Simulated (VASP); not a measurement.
Runs of VASP 6.6.1 on ZrB2. The structure is that of space group P6/mmm (No. 191), or close to it. The cells are those of the table. 

| cell | gap on the mesh (eV) | pressure (GPa) |
| --- | --- | --- |
| a = 3.083, b = 3.083, c = 3.436 Å, angles 90.0, 90.0, 120.0°, 3 atoms | none | 24.7 |
| a = 3.170, b = 3.170, c = 3.533 Å, angles 90.0, 90.0, 120.0°, 3 atoms | none | 0.9 |
| a = 3.252, b = 3.252, c = 3.625 Å, angles 90.0, 90.0, 120.0°, 3 atoms | none | -15.1 |
| a = 3.212, b = 3.212, c = 3.579 Å, angles 90.0, 90.0, 120.0°, 3 atoms | none | (a) |

Alike in all rows: task single point; level PBE; potentials or basis VASP PAW PBE potentials, release 64 (Zr_sv, B); no spin polarisation; k mesh 12 × 12 × 10; cutoff (eV) 500; smearing fermi-dirac 0.1 eV.

Estimate the missing entries.

(a) -7.9.

Caveats: the cell stands under tension (at least some runs); the cell stands under pressure (at least some runs).

A k mesh can miss the band edges, and the runs leave out spin-orbit coupling on Zr.

A gap of «none» marks levels without a gap at the run's occupations.

Timing: 4 timed runs behind this (PBE single point; inputs of 3 atoms) took 18 to 39 s of wall time each, on one MPI rank of Intel Xeon (Emerald Rapids) or Intel Xeon 8481C. Launch command: `mpirun -np 1 vasp_std > vasp.out`. The hosts were shared with other jobs.
